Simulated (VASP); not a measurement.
# GaN in VASP: single point with PBEsol+D3(BJ)

Aim: the single point of GaN with PBEsol+D3(BJ).

All numbers are computed with VASP 6.6.1; they aren't measurements. Logs are shortened: lines on timing, memory, paths and dates and some standing lists are left out, and cuts for length are marked.

### 1 The cell of the first run

The cell holds a slab with vacuum, 2 atoms: a = 3.210 Å, b = 3.210 Å, c = 21.560 Å, α = 90.00°, β = 90.00°, γ = 120.00°.

### 2 Single point, PBEsol+D3(BJ)

Input file INCAR:

```
SYSTEM = GaN
ALGO = Normal
DIPOL = 0.5 0.5 0.648
EDIFF = 1E-6
ENCUT = 520
GGA = PS
GGA_COMPAT = .False.
IDIPOL = 3
ISIF = 2
ISMEAR = 0
IVDW = 12
LASPH = .True.
LCHARG = .False.
LDIPOL = .True.
LREAL = .False.
LWAVE = .False.
NBANDS = 16
NELM = 120
NELMDL = -8
PREC = Accurate
SIGMA = 0.04
```

Input file KPOINTS:

```
k-points
0
Gamma
  12 12 1
  0 0 0
```

Input file POSCAR:

```
GaN
1.0
    3.2096704761      0.0000000000      0.0000000000
   -1.6048352381      2.7796561701      0.0000000000
    0.0000000000      0.0000000000     21.5600000000
Ga N
1 1
Direct
    0.3333333333      0.6666666667      0.6471801827
    0.0000000000      0.0000000000      0.6484114572
```

Potentials or basis: VASP PAW PBE potentials, release 64 (Ga_d, N).

On the command line:

```console
$ cat potpaw_PBE.64/Ga_d/POTCAR potpaw_PBE.64/N/POTCAR > POTCAR
$ mpirun -np 1 vasp_std > vasp.out
```

OUTCAR:

```text
SYSTEM = GaN
   EDIFF = 1E-6
   ENCUT = 520
   GGA = PS
   ISIF = 2
   ISMEAR = 0
   IVDW = 12
   LASPH = .True.
   LREAL = .False.
   NELM = 120
   NELMDL = -8
   PREC = Accurate
 IVDW          = 12

 ion  position               nearest neighbor table
   1  0.333  0.667  0.647-   2 1.85   2 1.85   2 1.85
   2  0.000  0.000  0.648-   1 1.85   1 1.85   1 1.85

  LATTYP: Found a hexagonal cell.
 ALAT       =     3.2096704761
 C/A-ratio  =     6.7172004605

  Lattice vectors:

 A1 = (   3.2096704761,   0.0000000000,   0.0000000000)
 A2 = (  -1.6048352381,   2.7796561701,   0.0000000000)
 A3 = (   0.0000000000,   0.0000000000,  21.5600000000)

Analysis of symmetry for initial positions (statically):
=====================================================================
 Subroutine PRICEL returns:
 Original cell was already a primitive cell.

 Routine SETGRP: Setting up the symmetry group for a
 hexagonal supercell.

 Subroutine GETGRP returns: Found  6 space group operations
 (whereof  6 operations were pure point group operations)
 out of a pool of 24 trial point group operations.

The static configuration has the point symmetry C_3v.

Analysis of symmetry for dynamics (positions and initial velocities):
=====================================================================
 Subroutine PRICEL returns:
 Original cell was already a primitive cell.

 Routine SETGRP: Setting up the symmetry group for a
 hexagonal supercell.

 Subroutine GETGRP returns: Found  6 space group operations
 (whereof  6 operations were pure point group operations)
 out of a pool of 24 trial point group operations.

The dynamic configuration has the point symmetry C_3v.

 Subroutine INISYM returns: Found  6 space group operations
 (whereof  6 operations are pure point group operations),
 and found     1 'primitive' translations

----------------------------------------------------------------------------------------

                                     Primitive cell

  volume of cell :     192.3536

  direct lattice vectors                    reciprocal lattice vectors
     3.209670476  0.000000000  0.000000000     0.311558463  0.179878362  0.000000000
    -1.604835238  2.779656170  0.000000000     0.000000000  0.359756725  0.000000000
     0.000000000  0.000000000 21.560000000     0.000000000  0.000000000  0.046382189

  length of vectors
     3.209670476  3.209670476 21.560000000     0.359756725  0.359756725  0.046382189

  position of ions in fractional coordinates (direct lattice)
     0.333333333  0.666666667  0.647180183
     0.000000000  0.000000000  0.648411457

  ion indices of the primitive-cell ions
   primitive index   ion index
                 1           1
                 2           2

----------------------------------------------------------------------------------------

 KPOINTS: k-points

Automatic generation of k-mesh.
 Grid dimensions read from file:
 generate k-points for:   12   12    1

 Generating k-lattice:

  Cartesian coordinates                     Fractional coordinates (reciprocal lattice)
     0.025963205  0.014989864  0.000000000     0.083333333  0.000000000  0.000000000
     0.000000000  0.029979727  0.000000000     0.000000000  0.083333333  0.000000000
     0.000000000  0.000000000  0.046382189     0.000000000  0.000000000  1.000000000

  Length of vectors
     0.029979727  0.029979727  0.046382189

  Shift w.r.t. Gamma in fractional coordinates (k-lattice)
     0.000000000  0.000000000  0.000000000

 Subroutine IBZKPT returns following result:
 ===========================================

 Found     19 irreducible k-points:

 Following reciprocal coordinates:
            Coordinates               Weight
  0.000000  0.000000  0.000000      1.000000
  0.083333  0.000000  0.000000      6.000000
  0.166667  0.000000  0.000000      6.000000
  0.250000  0.000000  0.000000      6.000000
  0.333333  0.000000  0.000000      6.000000
  0.416667  0.000000  0.000000      6.000000
[... 11 lines left out ...]
  0.333333  0.250000  0.000000     12.000000
  0.333333  0.333333  0.000000      2.000000
   k-points           NKPTS =     19   k-points in BZ     NKDIM =     19   number of bands    NBANDS=     16
   number of dos      NEDOS =    301   number of ions     NIONS =      2
   total plane-waves  NPLWV =  92160
   dimension x,y,z NGX =    24 NGY =   24 NGZ =  160
   dimension x,y,z NGXF=    48 NGYF=   48 NGZF=  320
   ions per type =               1   1
   NGX,Y,Z   is equivalent  to a cutoff of  12.43, 12.43, 12.34 a.u.
   NGXF,Y,Z  is equivalent  to a cutoff of  24.86, 24.86, 24.67 a.u.
 SYSTEM =  GaN
   PREC   = accura    normal or accurate (medium, high low for compatibility)
   ISTART =      0    job   : 0-new  1-cont  2-samecut
   ICHARG =      2    charge: 1-file 2-atom 10-const
   ISPIN  =      1    spin polarized calculation?
   LNONCOLLINEAR =      F non collinear calculations
   LSORBIT =      F    spin-orbit coupling
   LASPH  =      T    aspherical Exc in radial PAW
   ENCUT  =  520.0 eV  38.22 Ry    6.18 a.u.   5.97  5.97 40.09*2*pi/ulx,y,z
   NELM   =    120;   NELMIN=  2; NELMDL= -8     # of ELM steps
   EDIFF  = 0.1E-05   stopping-criterion for ELM
   LREAL  =      F    real-space projection
   EDIFFG = 0.1E-04   stopping-criterion for IOM
   NSW    =      0    number of steps for IOM
   IBRION =     -1    ionic relax: 0-MD 1-quasi-New 2-CG
   NFREE  =      0    steps in history (QN), initial steepest desc. (CG)
   ISIF   =      2    stress and relaxation
   ISYM   =      2    0-nonsym 1-usesym 2-fastsym
   POTIM  = 0.5000    time-step for ionic-motion
   TEBEG  =    0.0;   TEEND  =   0.0 temperature during run
   PSTRESS=    0.0 pullay stress
   NELECT =      18.0000    total number of electrons
   NUPDOWN=      -1.0000    fix difference up-down
   EMIN   =  10.00;   EMAX   =-10.00  energy-range for DOS
   EFERMI =   0.00;   METHOD = LEGACY
   ISMEAR =     0;   SIGMA  =   0.04  broadening in eV -4-tet -1-fermi 0-gaus
   EFERMI_NEDOS =   21; number of points for ismear=-14 and -15
   IALGO  =     38    algorithm
   IMIX   =      4    mixing-type and parameters
     AMIX     =   0.40;   BMIX     =  1.00
     AMIX_MAG =   1.60;   BMIX_MAG =  1.00
  volume/ion in A,a.u.               =      96.18       649.03
  Fermi-wavevector in a.u.,A,eV,Ry     =   0.743245  1.404530  7.516045  0.552414
  Thomas-Fermi vector in A             =   1.838315
   LORBIT       =      0    0 simple, 1 ext, 2 COOP (PROOUT), +10 PAW based schemes
   GGA     = PS    functional components
   LHFCALC =     F    Hartree Fock is set to
   AEXX    =    0.0000 exact exchange contribution
   IVDW    =    12    specifies the selected vdW correction
   LEPSILON=     F    determine dielectric tensor
   LRPA    =     F    only Hartree local field effects (RPA)
 non-spin polarized calculation
 Gauss-broadening in eV      SIGMA  =   0.04
  energy-cutoff  :      520.00
  volume of cell :      192.35
 maximum number of plane-waves:      5232
 NGX is ok and might be reduce to    24
   NGX = 11   NGY = 11   NGZ = 81

 dipolmoment           0.000000      0.000000     -0.000000 electrons x Angstroem

 number of electron      17.9999998 magnetization

 dipolmoment           0.000000      0.000000      0.007636 electrons x Angstroem

 Free energy of the ion-electron system (eV)
  ---------------------------------------------------
  ext. energy  EPLUGINS =         0.00000000
  ---------------------------------------------------
  free energy    TOTEN  =       -12.24420358 eV

  energy without entropy =      -12.24420358  energy(sigma->0) =      -12.24420358

 E-fermi :  -4.0138     XC(G=0):  -2.0487

 val. band max:       -4.1813442280   @ k =   0.3333   0.3333   0.0000
 cond. band min:      -1.9976282333   @ k =   0.0000   0.0000   0.0000
 fundamental gap:      2.1837159947
 Fermi energy:        -4.0137508441

 k-point     1 :       0.0000    0.0000    0.0000
  band No.  band energies     occupation
      1     -19.4372      2.00000
      2     -17.5252      2.00000
      3     -17.5252      2.00000
      4     -17.2702      2.00000
      5     -17.2702      2.00000
      6     -16.5943      2.00000
[... 8 lines left out ...]
     15       2.9165      0.00000
     16       3.2510      0.00000

 k-point     2 :       0.0833    0.0000    0.0000
  band No.  band energies     occupation
      1     -19.3834      2.00000
      2     -17.5286      2.00000
      3     -17.5055      2.00000
      4     -17.2789      2.00000
      5     -17.2715      2.00000
      6     -16.5574      2.00000
[... 8 lines left out ...]
     15       3.0689      0.00000
     16       3.3182      0.00000

 k-point     3 :       0.1667    0.0000    0.0000
  band No.  band energies     occupation
      1     -19.2406      2.00000
      2     -17.5313      2.00000
      3     -17.4507      2.00000
      4     -17.3022      2.00000
      5     -17.2748      2.00000
      6     -16.4411      2.00000
[... 8 lines left out ...]
     15       3.4873      0.00000
     16       3.5243      0.00000

 k-point     4 :       0.2500    0.0000    0.0000
  band No.  band energies     occupation
      1     -19.0608      2.00000
      2     -17.5182      2.00000
      3     -17.3740      2.00000
      4     -17.3332      2.00000
      5     -17.2793      2.00000
      6     -16.2289      2.00000
[... 8 lines left out ...]
     15       3.8839      0.00000
     16       4.0136      0.00000

 k-point     5 :       0.3333    0.0000    0.0000
  band No.  band energies     occupation
      1     -18.9079      2.00000
      2     -17.4860      2.00000
      3     -17.3633      2.00000
      4     -17.2977      2.00000
      5     -17.2809      2.00000
      6     -15.9154      2.00000
[... 8 lines left out ...]
     15       4.4888      0.00000
     16       4.5729      0.00000

 k-point     6 :       0.4167    0.0000    0.0000
  band No.  band energies     occupation
      1     -18.8177      2.00000
      2     -17.4522      2.00000
      3     -17.3848      2.00000
      4     -17.2888      2.00000
      5     -17.2334      2.00000
      6     -15.5750      2.00000
[... 8 lines left out ...]
     15       5.2771      0.00000
     16       5.4760      0.00000
[... 172 lines left out ...]
 k-point    16 :       0.4167    0.1667    0.0000
  band No.  band energies     occupation
      1     -18.7434      2.00000
      2     -17.4720      2.00000
      3     -17.3848      2.00000
      4     -17.3054      2.00000
      5     -17.2160      2.00000
      6     -15.2446      2.00000
[... 8 lines left out ...]
     15       6.4232      0.00000
     16       6.5142      0.00000

 k-point    17 :       0.2500    0.2500    0.0000
  band No.  band energies     occupation
      1     -18.7616      2.00000
      2     -17.5003      2.00000
      3     -17.3740      2.00000
      4     -17.3086      2.00000
      5     -17.2320      2.00000
      6     -15.3989      2.00000
[... 8 lines left out ...]
     15       5.4223      0.00000
     16       5.5798      0.00000

 k-point    18 :       0.3333    0.2500    0.0000
  band No.  band energies     occupation
      1     -18.7162      2.00000
      2     -17.4907      2.00000
      3     -17.3777      2.00000
      4     -17.3171      2.00000
      5     -17.2201      2.00000
      6     -15.1447      2.00000
[... 8 lines left out ...]
     15       6.3559      0.00000
     16       6.4346      0.00000

 k-point    19 :       0.3333    0.3333    0.0000
  band No.  band energies     occupation
      1     -18.6966      2.00000
      2     -17.4933      2.00000
      3     -17.3751      2.00000
      4     -17.3242      2.00000
      5     -17.2197      2.00000
      6     -15.0400      2.00000
[... 8 lines left out ...]
     15       7.1308      0.00000
     16       7.4427      0.00000

------------------------ aborting loop because EDIFF is reached ----------------------------------------

 vacuum level on the upper side and lower side of the slab       (xc-potential included)        -0.026        -0.181

 Edisp (eV)   -0.12841

 E8    (eV) :    -0.0838

  FORCE on cell =-STRESS in cart. coord.  units (eV):
  Direction    XX          YY          ZZ          XY          YZ          ZX
  --------------------------------------------------------------------------------------
  -------------------------------------------------------------------------------------
  Total      -1.18273    -1.18273    -0.01443     0.00000     0.00000     0.00000
  in kB      -9.85139    -9.85139    -0.12017     0.00000     0.00000     0.00000
  external pressure =       -6.61 kB  Pullay stress =        0.00 kB

 VOLUME and BASIS-vectors are now :
 -----------------------------------------------------------------------------
  energy-cutoff  :      520.00
  volume of cell :      192.35
      direct lattice vectors                 reciprocal lattice vectors
     3.209670476  0.000000000  0.000000000     0.311558463  0.179878362  0.000000000
    -1.604835238  2.779656170  0.000000000     0.000000000  0.359756725  0.000000000
     0.000000000  0.000000000 21.560000000     0.000000000  0.000000000  0.046382189

 POSITION                                       TOTAL-FORCE (eV/Angst)
 -----------------------------------------------------------------------------------
     -0.00000      1.85310     13.95320         0.000000     -0.000000      0.104545
      0.00000      0.00000     13.97975        -0.000000      0.000000     -0.104545
 -----------------------------------------------------------------------------------
    total drift:                               -0.000005      0.000004     -0.001004

  FREE ENERGIE OF THE ION-ELECTRON SYSTEM (eV)
  ---------------------------------------------------
  free  energy   TOTEN  =       -12.3726150820 eV

  energy  without entropy=      -12.3726150820  energy(sigma->0) =      -12.37261508

 vacuum level on the upper side and lower side of the slab         1.195         1.038
```

Wall time 89 s (1 thread of AMD EPYC 7R43 (Zen 3), shared host); peak memory 0.26 GiB.

What came out:

* Free energy: -12.3726 eV
* Largest force: 0.105 eV/Å
* Band gap on the k mesh: 2.18 eV (least direct gap 2.50 eV)
* Dispersion energy per atom: -0.064 eV

Forces in eV/Å, atoms in the order of the input:
```
Ga   0.000  0.000  0.105
N    0.000  0.000 -0.105
```

Levels at points of the mesh, in eV from the valence-band top:
```
           k point  band 6  band 7  band 8  band 9  band 10  band 11  band 12  band 13
(0.00, 0.00, 0.00)  -12.41   -2.61   -0.32   -0.32     2.18     4.92     5.24     5.69
(0.50, 0.00, 0.00)  -11.23   -6.15   -2.12   -0.34     4.71     5.20     8.30     9.35
```

Caveat: the PAW data sets were made with another functional, which shifts forces and pressure a little.
